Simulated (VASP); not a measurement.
# InAs (F-43m) in VASP: a series of runs, part 2 of 2

VASP 6.6.1. The steps go on from the part before.

### 3 Single point, PBE (26.04 Å³/atom)

This run uses another cell than the first one, of 26.04 Å³/atom.

The input, INCAR:

```
SYSTEM = InAs
PREC = Accurate
ENCUT = 500
EDIFF = 1E-6
ISMEAR = 0
SIGMA = 0.05
LREAL = .FALSE.
LASPH = .TRUE.
NELM = 120
ALGO = Normal
ISIF = 2
LWAVE = .FALSE.
LCHARG = .TRUE.
GGA = PE
LELF = .TRUE.
LVHAR = .TRUE.
NBANDS = 16
GGA_COMPAT = .FALSE.
```

The input, KPOINTS:

```
Automatic mesh
0
G
  14 14 14
  0 0 0
```

The input, POSCAR:

```
InAs
1.0
    0.0000000000      2.9640256725      2.9640256725
    2.9640256725      0.0000000000      2.9640256725
    2.9640256725      2.9640256725      0.0000000000
In As
1 1
Direct
    0.0000000000      0.0000000000      0.0000000000
    0.2500000000      0.2500000000      0.2500000000
```

Potentials or basis: VASP PAW PBE potentials, release 64 (In_d, As).

Run with:

```
$ cat potpaw_PBE.64/In_d/POTCAR potpaw_PBE.64/As/POTCAR > POTCAR
$ mpirun -np 1 vasp_std > vasp.out
```

OUTCAR:

```text
SYSTEM = InAs
   PREC = Accurate
   ENCUT = 500
   EDIFF = 1E-6
   ISMEAR = 0
   LREAL = .FALSE.
   LASPH = .TRUE.
   NELM = 120
   ISIF = 2
   GGA = PE

 ion  position               nearest neighbor table
   1  0.000  0.000  0.000-   2 2.57   2 2.57   2 2.57   2 2.57
   2  0.250  0.250  0.250-   1 2.57   1 2.57   1 2.57   1 2.57

  LATTYP: Found a face centered cubic cell.
 ALAT       =     5.9280513450

  Lattice vectors:

 A1 = (   0.0000000000,   2.9640256725,   2.9640256725)
 A2 = (   2.9640256725,   0.0000000000,   2.9640256725)
 A3 = (   2.9640256725,   2.9640256725,   0.0000000000)

Analysis of symmetry for initial positions (statically):
=====================================================================
 Subroutine PRICEL returns:
 Original cell was already a primitive cell.

 Routine SETGRP: Setting up the symmetry group for a
 face centered cubic supercell.

 Subroutine GETGRP returns: Found 24 space group operations
 (whereof 24 operations were pure point group operations)
 out of a pool of 48 trial point group operations.

The static configuration has the point symmetry T_d .

Analysis of symmetry for dynamics (positions and initial velocities):
=====================================================================
 Subroutine PRICEL returns:
 Original cell was already a primitive cell.

 Routine SETGRP: Setting up the symmetry group for a
 face centered cubic supercell.

 Subroutine GETGRP returns: Found 24 space group operations
 (whereof 24 operations were pure point group operations)
 out of a pool of 48 trial point group operations.

The dynamic configuration has the point symmetry T_d .

 Subroutine INISYM returns: Found 24 space group operations
 (whereof 24 operations are pure point group operations),
 and found     1 'primitive' translations

----------------------------------------------------------------------------------------

                                     Primitive cell

  volume of cell :      52.0806
[... 108 lines left out ...]
     AMIX     =   0.40;   BMIX     =  1.00
     AMIX_MAG =   1.60;   BMIX_MAG =  1.00
  volume/ion in A,a.u.               =      26.04       175.73
  Fermi-wavevector in a.u.,A,eV,Ry     =   1.148877  2.171064 17.958594  1.319919
  Thomas-Fermi vector in A             =   2.285550
   LORBIT       =      0    0 simple, 1 ext, 2 COOP (PROOUT), +10 PAW based schemes
   GGA     = PE    functional components
   LHFCALC =     F    Hartree Fock is set to
   AEXX    =    0.0000 exact exchange contribution
   IVDW    =     0    specifies the selected vdW correction
   LEPSILON=     F    determine dielectric tensor
   LRPA    =     F    only Hartree local field effects (RPA)
 non-spin polarized calculation
 Gauss-broadening in eV      SIGMA  =   0.05
  energy-cutoff  :      500.00
  volume of cell :       52.08
 maximum number of plane-waves:      1363
   NGX = 15   NGY = 15   NGZ = 15

 number of electron      18.0000008 magnetization

 Free energy of the ion-electron system (eV)
  ---------------------------------------------------
  ext. energy  EPLUGINS =         0.00000000
  ---------------------------------------------------
  free energy    TOTEN  =        -7.55044979 eV

  energy without entropy =       -7.55043987  energy(sigma->0) =       -7.55044483

 E-fermi :   5.1994     XC(G=0):  -9.3580

 val. band max:        5.1337157002   @ k =   0.0000   0.0000   0.0000
 cond. band min:       5.2456999284   @ k =   0.0000   0.0000   0.0000
 fundamental gap:      0.1119842282
 Fermi energy:         5.1994310148

 k-point     1 :       0.0000    0.0000    0.0000
  band No.  band energies     occupation
      1      -9.3952      2.00000
      2      -9.3952      2.00000
      3      -9.3952      2.00000
      4      -9.2423      2.00000
      5      -9.2423      2.00000
      6      -7.1325      2.00000
[... 433 lines left out ...]
      3      -9.3577      2.00000
      4      -9.2549      2.00000
      5      -9.2323      2.00000
      6      -6.3295      2.00000
[... 8 lines left out ...]
     15      15.0373      0.00000
     16      15.1199      0.00000

 [... further k-points ...]

------------------------ aborting loop because EDIFF is reached ----------------------------------------

  FORCE on cell =-STRESS in cart. coord.  units (eV):
  Direction    XX          YY          ZZ          XY          YZ          ZX
  --------------------------------------------------------------------------------------
  -------------------------------------------------------------------------------------
  Total        2.7612578      2.7612578      2.7612578     -0.0000000      0.0000000     -0.0000000
  in kB       84.9457518     84.9457518     84.9457518     -0.0000000      0.0000000     -0.0000000
  external PRESSURE =      84.9457518 kB  Pullay stress =       0.0000000 kB

 VOLUME and BASIS-vectors are now :
 -----------------------------------------------------------------------------
  energy-cutoff  :      500.00
  volume of cell :       52.08
      direct lattice vectors                 reciprocal lattice vectors
     0.000000000  2.964025673  2.964025673    -0.168689497  0.168689497  0.168689497
     2.964025673  0.000000000  2.964025673     0.168689497 -0.168689497  0.168689497
     2.964025673  2.964025673  0.000000000     0.168689497  0.168689497 -0.168689497

 POSITION                                       TOTAL-FORCE (eV/Angst)
 -----------------------------------------------------------------------------------
      0.00000      0.00000      0.00000         0.000000      0.000000      0.000000
      1.48201      1.48201      1.48201        -0.000000     -0.000000     -0.000000
 -----------------------------------------------------------------------------------
    total drift:                               -0.000000     -0.000000      0.000000

  FREE ENERGIE OF THE ION-ELECTRON SYSTEM (eV)
  ---------------------------------------------------
  free  energy   TOTEN  =        -7.5504497928 eV

  energy  without entropy=       -7.5504398656  energy(sigma->0) =       -7.55044483
```

OSZICAR:

```text
N       E                     dE             d eps       ncg     rms          rms(c)
DAV:   1     0.113233043665E+03    0.11323E+03   -0.82194E+03  3352   0.120E+03
DAV:   2    -0.334543666603E+00   -0.11357E+03   -0.10843E+03  3616   0.296E+02
DAV:   3    -0.765798851907E+01   -0.73234E+01   -0.72912E+01  4344   0.742E+01
DAV:   4    -0.783963945535E+01   -0.18165E+00   -0.18161E+00  4184   0.127E+01
DAV:   5    -0.784772416618E+01   -0.80847E-02   -0.80846E-02  4960   0.232E+00    0.504E+00
DAV:   6    -0.757996515714E+01    0.26776E+00   -0.37612E-01  5304   0.110E+01    0.282E+00
DAV:   7    -0.754881958723E+01    0.31146E-01   -0.13138E-01  4680   0.346E+00    0.743E-01
DAV:   8    -0.754966257462E+01   -0.84299E-03   -0.15931E-02  4256   0.146E+00    0.247E-01
DAV:   9    -0.755021566802E+01   -0.55309E-03   -0.10451E-03  4168   0.262E-01    0.143E-01
DAV:  10    -0.755040429463E+01   -0.18863E-03   -0.25467E-04  4296   0.253E-01    0.732E-02
DAV:  11    -0.755045048079E+01   -0.46186E-04   -0.11343E-04  4056   0.146E-01    0.417E-02
DAV:  12    -0.755044979284E+01    0.68795E-06   -0.87419E-06  4696   0.420E-02
   1 F= -.75504498E+01 E0= -.75504448E+01  d E =-.992719E-05
```

Run time: 56 s. Hardware: 1 thread of Intel Xeon (Emerald Rapids), shared host; peak memory 0.23 GiB.

Results:

* Free energy: -7.5504 eV
* Pressure: 8.5 GPa
* Band gap on the k mesh: 0.11 eV

Caveat: the cell stands under pressure; semilocal functionals underestimate gaps, and a narrow one can read as zero; spin-orbit coupling is left out, which moves the levels of the heavy elements.

### 4 Single point, PBE (24.86 Å³/atom)

This run uses another cell than the first one, of 24.86 Å³/atom.

The input, INCAR:

```
SYSTEM = InAs
ALGO = Normal ; EDIFF = 1E-6
ENCUT = 500 ; GGA = PE
GGA_COMPAT = .FALSE. ; ISIF = 2
ISMEAR = 0 ; LASPH = .TRUE.
LCHARG = .FALSE. ; LREAL = .FALSE.
LWAVE = .FALSE. ; NBANDS = 16
NELM = 120 ; PREC = Accurate
SIGMA = 0.05
```

The input, KPOINTS:

```
k-points
0
G
  14 14 14
  0 0 0
```

The input, POSCAR:

```
InAs
1.0
    0.0000000000      2.9184180243      2.9184180243
    2.9184180243      0.0000000000      2.9184180243
    2.9184180243      2.9184180243      0.0000000000
In As
1 1
Direct
    0.0000000000      0.0000000000      0.0000000000
    0.2500000000      0.2500000000      0.2500000000
```

Run with:

```
$ cat potpaw_PBE.64/In_d/POTCAR potpaw_PBE.64/As/POTCAR > POTCAR
$ mpirun -np 1 vasp_std > vasp.out
```

Wall time 87 s (1 thread of Intel Xeon 8481C, shared host); peak memory 0.22 GiB.

Results (log left out):

```
Free energy            : -7.3931 eV
Pressure               : 12.9 GPa
Band gap on the k mesh : 0.35 eV
```

Levels at points of the mesh, in eV from the valence-band top:
```tsv
k point	band 7	band 8	band 9	band 10	band 11	band 12
(0.00, 0.00, 0.00)	0.00	0.00	0.00	0.35	3.94	3.94
(0.50, 0.00, 0.00)	-6.36	-1.16	-1.16	1.19	4.72	4.72
(0.50, 0.50, 0.00)	-6.33	-2.71	-2.71	1.35	2.04	9.91
```

Caveat: the cell stands under pressure; semilocal functionals underestimate gaps, and a narrow one can read as zero; spin-orbit coupling is left out, which moves the levels of the heavy elements.

### 5 Summary

```csv
cell,gap on the mesh (eV),pressure (GPa)
"a = 4.315 Å, angles 60.0°, 2 atoms",none,2.2
"a = 4.192 Å, angles 60.0°, 2 atoms",0.11,8.5
"a = 4.127 Å, angles 60.0°, 2 atoms",0.35,12.9
```

Alike in all rows: task single point; level PBE; potentials or basis VASP PAW PBE potentials, release 64 (In_d, As); no spin polarisation; k mesh 14 × 14 × 14; cutoff (eV) 500; smearing gaussian 0.05 eV.

Caveats: semilocal functionals underestimate gaps, and a narrow one can read as zero; spin-orbit coupling is left out, which moves the levels of the heavy elements; the cell stands under pressure (at least some runs).

Absolute energies hang on the potentials; compare differences alone.

The gap in the log of VASP goes by the Fermi energy; the results here count the filled bands.